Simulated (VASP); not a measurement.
# YLuO (P4/mmm) in VASP: notebook

The runs below take YLuO through single point, with PBE.

Everything below comes from runs of VASP 6.6.1. Logs are shortened: lines on timing, memory, paths and dates and some standing lists are left out, and cuts for length are marked.

## (1) The cell of the first run

It takes space group P4/mmm (No. 123, tetragonal). The conventional cell has a = 3.175 Å, b = 3.175 Å, c = 7.484 Å, α = 90.00°, β = 90.00°, γ = 90.00°. Y (site symmetry 4/mmm) has 8 Y at 3.17 to 4.49 Å and 2 Lu at 3.74 Å and 8 O at 4.36 Å within 4.5 Å. Lu (site symmetry 4/mmm) has 4 O at 2.24 Å within 3.0 Å. O (site symmetry 4/mmm) has 4 Lu at 2.24 Å within 3.0 Å.

The cell was generated, and may not be a known phase.

## (2) Single point, PBE

The input, INCAR:

```
ALGO = Normal ; EDIFF = 1E-6
ENCUT = 600 ; GGA = PE
GGA_COMPAT = F ; ISIF = 2
ISMEAR = 0 ; LASPH = T
LCHARG = F ; LREAL = F
LWAVE = F ; NBANDS = 28
NELM = 120 ; PREC = Accurate
SIGMA = 0.2
```

The input, KPOINTS:

```
k-points
0
Gamma
  6 6 4
```

The input, POSCAR:

```
YLuO
1.0
    3.1745449297      0.0000000000      0.0000000000
    0.0000000000      3.1745449297      0.0000000000
    0.0000000000      0.0000000000      7.4837296085
Y Lu O
1 1 1
Direct
    0.0000000000      0.0000000000      0.0000000000
    0.0000000000      0.0000000000      0.5000000000
    0.5000000000      0.5000000000      0.5000000000
```

Potentials or basis: VASP PAW PBE potentials, release 64 (Y_sv, Lu, O).

Launch:

```sh
> cat potpaw_PBE.64/Y_sv/POTCAR potpaw_PBE.64/Lu/POTCAR potpaw_PBE.64/O/POTCAR > POTCAR
> mpirun -np 1 vasp_std > vasp.out
```

OUTCAR:

```text
EDIFF = 1E-6
   ENCUT = 600
   GGA = PE
   ISIF = 2
   ISMEAR = 0
   LASPH = T
   LREAL = F
   NELM = 120
   PREC = Accurate

 ion  position               nearest neighbor table
   1  0.000  0.000  0.000-   2 3.74   2 3.74
   2  0.000  0.000  0.500-   3 2.24   3 2.24   3 2.24   3 2.24   1 3.74   1 3.74
   3  0.500  0.500  0.500-   2 2.24   2 2.24   2 2.24   2 2.24

  LATTYP: Found a simple tetragonal cell.
 ALAT       =     3.1745449297
 C/A-ratio  =     2.3574180786

  Lattice vectors:

 A1 = (   3.1745449297,   0.0000000000,   0.0000000000)
 A2 = (   0.0000000000,   3.1745449297,   0.0000000000)
 A3 = (   0.0000000000,   0.0000000000,   7.4837296085)

Analysis of symmetry for initial positions (statically):
=====================================================================
 Subroutine PRICEL returns:
 Original cell was already a primitive cell.

 Routine SETGRP: Setting up the symmetry group for a
 simple tetragonal supercell.

 Subroutine GETGRP returns: Found 16 space group operations
 (whereof 16 operations were pure point group operations)
 out of a pool of 16 trial point group operations.

The static configuration has the point symmetry D_4h.

Analysis of symmetry for dynamics (positions and initial velocities):
=====================================================================
 Subroutine PRICEL returns:
 Original cell was already a primitive cell.

 Routine SETGRP: Setting up the symmetry group for a
 simple tetragonal supercell.

 Subroutine GETGRP returns: Found 16 space group operations
 (whereof 16 operations were pure point group operations)
 out of a pool of 16 trial point group operations.

The dynamic configuration has the point symmetry D_4h.

 Subroutine INISYM returns: Found 16 space group operations
 (whereof 16 operations are pure point group operations),
 and found     1 'primitive' translations

----------------------------------------------------------------------------------------

                                     Primitive cell

  volume of cell :      75.4190

  direct lattice vectors                    reciprocal lattice vectors
     3.174544930  0.000000000  0.000000000     0.315005779  0.000000000  0.000000000
     0.000000000  3.174544930  0.000000000     0.000000000  0.315005779  0.000000000
     0.000000000  0.000000000  7.483729609     0.000000000  0.000000000  0.133623214

  length of vectors
     3.174544930  3.174544930  7.483729609     0.315005779  0.315005779  0.133623214

  position of ions in fractional coordinates (direct lattice)
     0.000000000  0.000000000  0.000000000
     0.000000000  0.000000000  0.500000000
     0.500000000  0.500000000  0.500000000

  ion indices of the primitive-cell ions
   primitive index   ion index
                 1           1
                 2           2
                 3           3

----------------------------------------------------------------------------------------

 KPOINTS: k-points

Automatic generation of k-mesh.
 Grid dimensions read from file:
 generate k-points for:    6    6    4

 Generating k-lattice:

  Cartesian coordinates                     Fractional coordinates (reciprocal lattice)
     0.052500963  0.000000000  0.000000000     0.166666667  0.000000000  0.000000000
     0.000000000  0.052500963  0.000000000     0.000000000  0.166666667  0.000000000
     0.000000000  0.000000000  0.033405803     0.000000000  0.000000000  0.250000000

  Length of vectors
     0.052500963  0.052500963  0.033405803

  Shift w.r.t. Gamma in fractional coordinates (k-lattice)
     0.000000000  0.000000000  0.000000000

 Subroutine IBZKPT returns following result:
 ===========================================

 Found     30 irreducible k-points:

 Following reciprocal coordinates:
            Coordinates               Weight
  0.000000  0.000000  0.000000      1.000000
  0.166667  0.000000  0.000000      4.000000
  0.333333  0.000000  0.000000      4.000000
  0.500000  0.000000  0.000000      2.000000
  0.166667  0.166667  0.000000      4.000000
  0.333333  0.166667  0.000000      8.000000
[... 16 lines left out ...]
  0.333333  0.000000  0.500000      4.000000
  0.500000  0.000000  0.500000      2.000000
 [... further k-points ...]
   k-points           NKPTS =     30   k-points in BZ     NKDIM =     30   number of bands    NBANDS=     28
   number of dos      NEDOS =    301   number of ions     NIONS =      3
   total plane-waves  NPLWV =  47040
   dimension x,y,z NGX =    28 NGY =   28 NGZ =   60
   dimension x,y,z NGXF=    56 NGYF=   56 NGZF=  120
   ions per type =               1   1   1
   NGX,Y,Z   is equivalent  to a cutoff of  14.66, 14.66, 13.33 a.u.
   NGXF,Y,Z  is equivalent  to a cutoff of  29.33, 29.33, 26.66 a.u.
 SYSTEM =  unknown system
   PREC   = accura    normal or accurate (medium, high low for compatibility)
   ISTART =      0    job   : 0-new  1-cont  2-samecut
   ICHARG =      2    charge: 1-file 2-atom 10-const
   ISPIN  =      1    spin polarized calculation?
   LNONCOLLINEAR =      F non collinear calculations
   LSORBIT =      F    spin-orbit coupling
   LASPH  =      T    aspherical Exc in radial PAW
   ENCUT  =  600.0 eV  44.10 Ry    6.64 a.u.   6.34  6.34 14.95*2*pi/ulx,y,z
   NELM   =    120;   NELMIN=  2; NELMDL= -5     # of ELM steps
   EDIFF  = 0.1E-05   stopping-criterion for ELM
   LREAL  =      F    real-space projection
   EDIFFG = 0.1E-04   stopping-criterion for IOM
   NSW    =      0    number of steps for IOM
   IBRION =     -1    ionic relax: 0-MD 1-quasi-New 2-CG
   NFREE  =      0    steps in history (QN), initial steepest desc. (CG)
   ISIF   =      2    stress and relaxation
   ISYM   =      2    0-nonsym 1-usesym 2-fastsym
   POTIM  = 0.5000    time-step for ionic-motion
   TEBEG  =    0.0;   TEEND  =   0.0 temperature during run
   PSTRESS=    0.0 pullay stress
   NELECT =      42.0000    total number of electrons
   NUPDOWN=      -1.0000    fix difference up-down
   EMIN   =  10.00;   EMAX   =-10.00  energy-range for DOS
   EFERMI =   0.00;   METHOD = LEGACY
   ISMEAR =     0;   SIGMA  =   0.20  broadening in eV -4-tet -1-fermi 0-gaus
   EFERMI_NEDOS =   21; number of points for ismear=-14 and -15
   IALGO  =     38    algorithm
   IMIX   =      4    mixing-type and parameters
     AMIX     =   0.40;   BMIX     =  1.00
     AMIX_MAG =   1.60;   BMIX_MAG =  1.00
  volume/ion in A,a.u.               =      25.14       169.65
  Fermi-wavevector in a.u.,A,eV,Ry     =   1.346886  2.545246 24.682363  1.814103
  Thomas-Fermi vector in A             =   2.474682
   LORBIT       =      0    0 simple, 1 ext, 2 COOP (PROOUT), +10 PAW based schemes
   GGA     = PE    functional components
   LHFCALC =     F    Hartree Fock is set to
   AEXX    =    0.0000 exact exchange contribution
   IVDW    =     0    specifies the selected vdW correction
   LEPSILON=     F    determine dielectric tensor
   LRPA    =     F    only Hartree local field effects (RPA)
 non-spin polarized calculation
 Gauss-broadening in eV      SIGMA  =   0.20
  energy-cutoff  :      600.00
  volume of cell :       75.42
 maximum number of plane-waves:      2544
 NGX is ok and might be reduce to    28

 number of electron      41.9999991 magnetization

 Free energy of the ion-electron system (eV)
  ---------------------------------------------------
  ext. energy  EPLUGINS =         0.00000000
  ---------------------------------------------------
  free energy    TOTEN  =       -19.76720556 eV

  energy without entropy =      -19.70117887  energy(sigma->0) =      -19.73419221

 E-fermi :   2.6994     XC(G=0):  -9.5868

 val. band max:        2.6911872115   @ k =   0.5000   0.1667   0.5000
 cond. band min:       2.7036638875   @ k =   0.1667   0.0000   0.0000
 fundamental gap:      0.0124766760
 Fermi energy:         2.6994492643

 k-point     1 :       0.0000    0.0000    0.0000
  band No.  band energies     occupation
      1     -54.2394      2.00000
      2     -40.3357      2.00000
      3     -25.0237      2.00000
      4     -24.6998      2.00000
      5     -24.6998      2.00000
      6     -20.3633      2.00000
[... 20 lines left out ...]
     27       6.2526      0.00000
     28       7.4114      0.00000

 k-point     2 :       0.1667    0.0000    0.0000
  band No.  band energies     occupation
      1     -54.2311      2.00000
      2     -40.3133      2.00000
      3     -25.0063      2.00000
      4     -24.9478      2.00000
      5     -24.6739      2.00000
      6     -20.3374      2.00000
[... 20 lines left out ...]
     27       6.8734      0.00000
     28       7.0553      0.00000

 k-point     3 :       0.3333    0.0000    0.0000
  band No.  band energies     occupation
      1     -54.2143      2.00000
      2     -40.2682      2.00000
      3     -25.3958      2.00000
      4     -24.9713      2.00000
      5     -24.6214      2.00000
      6     -20.5347      2.00000
[... 20 lines left out ...]
     27       6.2805      0.00000
     28       6.7246      0.00000

 k-point     4 :       0.5000    0.0000    0.0000
  band No.  band energies     occupation
      1     -54.2059      2.00000
      2     -40.2454      2.00000
      3     -25.6010      2.00000
      4     -24.9537      2.00000
      5     -24.5948      2.00000
      6     -20.7397      2.00000
[... 20 lines left out ...]
     27       6.9012      0.00000
     28       7.0630      0.00000

 k-point     5 :       0.1667    0.1667    0.0000
  band No.  band energies     occupation
      1     -54.2228      2.00000
      2     -40.2912      2.00000
      3     -24.9895      2.00000
      4     -24.9632      2.00000
      5     -24.8429      2.00000
      6     -20.3121      2.00000
[... 20 lines left out ...]
     27       6.5875      0.00000
     28       6.6695      0.00000

 k-point     6 :       0.3333    0.1667    0.0000
  band No.  band energies     occupation
      1     -54.2062      2.00000
      2     -40.2464      2.00000
      3     -25.3304      2.00000
      4     -24.9557      2.00000
      5     -24.8071      2.00000
      6     -20.5067      2.00000
[... 463 lines left out ...]
      5     -24.6998      2.00000
      6     -20.3659      2.00000
[... 20 lines left out ...]
     27       6.7567      0.00000
     28       6.8000      0.00000

 k-point    22 :       0.1667    0.0000    0.5000
  band No.  band energies     occupation
      1     -54.2311      2.00000
      2     -40.3133      2.00000
      3     -25.0055      2.00000
      4     -24.9478      2.00000
      5     -24.6739      2.00000
      6     -20.3398      2.00000
[... 20 lines left out ...]
     27       6.8488      0.00000
     28       6.9365      0.00000

 k-point    23 :       0.3333    0.0000    0.5000
  band No.  band energies     occupation
      1     -54.2143      2.00000
      2     -40.2682      2.00000
      3     -25.3958      2.00000
      4     -24.9706      2.00000
      5     -24.6214      2.00000
      6     -20.5347      2.00000
[... 20 lines left out ...]
     27       6.2503      0.00000
     28       7.0957      0.00000

 k-point    24 :       0.5000    0.0000    0.5000
  band No.  band energies     occupation
      1     -54.2059      2.00000
      2     -40.2454      2.00000
      3     -25.6010      2.00000
      4     -24.9530      2.00000
      5     -24.5948      2.00000
      6     -20.7397      2.00000
[... 20 lines left out ...]
     27       7.1848      0.00000
     28       7.2302      0.00000

 [... further k-points ...]
[... 5 lines left out ...]
  --------------------------------------------------------------------------------------
  -------------------------------------------------------------------------------------
  Total        0.2562269      0.2562269      0.0559054      0.0000000     -0.0000000      0.0000000
  in kB        5.4431999      5.4431999      1.1876356      0.0000000     -0.0000000      0.0000000
  external PRESSURE =       4.0246784 kB  Pullay stress =       0.0000000 kB

 VOLUME and BASIS-vectors are now :
 -----------------------------------------------------------------------------
  energy-cutoff  :      600.00
  volume of cell :       75.42
      direct lattice vectors                 reciprocal lattice vectors
     3.174544930  0.000000000  0.000000000     0.315005779  0.000000000  0.000000000
     0.000000000  3.174544930  0.000000000     0.000000000  0.315005779  0.000000000
     0.000000000  0.000000000  7.483729609     0.000000000  0.000000000  0.133623214

 POSITION                                       TOTAL-FORCE (eV/Angst)
 -----------------------------------------------------------------------------------
      0.00000      0.00000      0.00000         0.000000      0.000000      0.000000
      0.00000      0.00000      3.74186         0.000000      0.000000      0.000000
      1.58727      1.58727      3.74186         0.000000      0.000000      0.000000
 -----------------------------------------------------------------------------------
    total drift:                               -0.000000     -0.000000      0.000000

  FREE ENERGIE OF THE ION-ELECTRON SYSTEM (eV)
  ---------------------------------------------------
  free  energy   TOTEN  =       -19.7672055556 eV

  energy  without entropy=      -19.7011788712  energy(sigma->0) =      -19.73419221
```

Run time: 89 s. Hardware: 1 thread of Intel Xeon (Emerald Rapids), shared host; peak memory 0.28 GiB.

Results:

```
Free energy            : -19.7672 eV
Pressure               : 0.4 GPa
Band gap on the k mesh : zero (bands 21 and 22 overlap by 1.41 eV)
```

Levels at points of the mesh, in eV from the Fermi level:
| k point | band 17 | band 18 | band 19 | band 20 | band 21 | band 22 | band 23 | band 24 | band 25 | band 26 |
| --- | --- | --- | --- | --- | --- | --- | --- | --- | --- | --- |
| (0.00, 0.00, 0.00) | -4.69 | -3.93 | -3.66 | -3.66 | -1.32 | -0.80 | -0.41 | 0.47 | 3.43 | 3.55 |
| (0.50, 0.00, 0.00) | -5.47 | -5.42 | -5.32 | -1.19 | -0.37 | 0.08 | 0.94 | 2.47 | 3.07 | 3.39 |
| (0.50, 0.50, 0.00) | -4.55 | -4.55 | -3.91 | -1.58 | -0.11 | -0.11 | 0.74 | 2.09 | 2.09 | 4.67 |
| (0.00, 0.00, 0.50) | -4.91 | -3.66 | -3.66 | -3.03 | -2.07 | -0.75 | -0.47 | 0.13 | 3.63 | 4.03 |
| (0.50, 0.00, 0.50) | -5.47 | -5.42 | -5.29 | -0.80 | -0.64 | 0.35 | 0.92 | 1.16 | 3.07 | 3.46 |
| (0.50, 0.50, 0.50) | -4.55 | -4.55 | -3.93 | -1.53 | 0.61 | 0.61 | 0.78 | 0.78 | 2.01 | 2.31 |

Caveat: spin-orbit coupling is left out, which moves the levels of the heavy elements.

## (3) Single point, PBE

This run uses another cell than the first one, of 18.97 Å³/atom.

The input, INCAR:

```
  ALGO = Normal
  EDIFF = 1E-6
  ENCUT = 600
  GGA = PE
  GGA_COMPAT = False
  ISIF = 2
  ISMEAR = 0
  LASPH = True
  LCHARG = True
  LELF = True
  LREAL = False
  LVHAR = True
  LWAVE = False
  NBANDS = 28
  NELM = 120
  PREC = Accurate
  SIGMA = 0.2
```

The input, KPOINTS:

```
k-points
0
Gamma
  6 6 3
```

The input, POSCAR:

```
YLuO
1.0
    3.5248136036      0.0000000000      0.0000000000
    0.0000000000      3.5248136036      0.0000000000
    0.0000000000      0.0000000000      4.5801687469
Y Lu O
1 1 1
Direct
    0.0000000000      0.0000000000      0.5000000000
    0.5000000000      0.5000000000      0.0000000000
    0.5000000000      0.5000000000      0.5000000000
```

Potentials or basis: VASP PAW PBE potentials, release 64 (Y_sv, Lu, O).

Launch:

```sh
> cat potpaw_PBE.64/Y_sv/POTCAR potpaw_PBE.64/Lu/POTCAR potpaw_PBE.64/O/POTCAR > POTCAR
> mpirun -np 1 vasp_std > vasp.out
```

Wall time 46 s (1 thread of Intel Xeon 8481C, shared host); peak memory 0.22 GiB.

The run converged. Its results:

```
Free energy            : -21.4977 eV
Pressure               : 0.7 GPa
Band gap on the k mesh : zero (bands 21 and 22 overlap by 1.30 eV)
```

Stress tensor (GPa, compression positive):
```
0.76 0.00 0.00
0.00 0.76 0.00
0.00 0.00 0.57
```

Levels at points of the mesh, in eV from the Fermi level:
| k point | band 19 | band 20 | band 21 | band 22 | band 23 | band 24 |
| --- | --- | --- | --- | --- | --- | --- |
| (0.00, 0.00, 0.00) | -4.28 | -4.18 | -1.52 | 1.56 | 1.56 | 2.16 |
| (0.50, 0.00, 0.00) | -4.27 | -1.16 | -0.92 | 0.71 | 1.84 | 2.96 |
| (0.50, 0.50, 0.00) | -3.96 | -1.87 | -1.19 | -1.19 | 3.18 | 3.47 |

Caveat: the k points lie up to 0.46 Å⁻¹ apart, too coarse for converged energies and pressures of a metal; spin-orbit coupling is left out, which moves the levels of the heavy elements.

The gap in the log of VASP goes by the Fermi energy; the results here count the filled bands.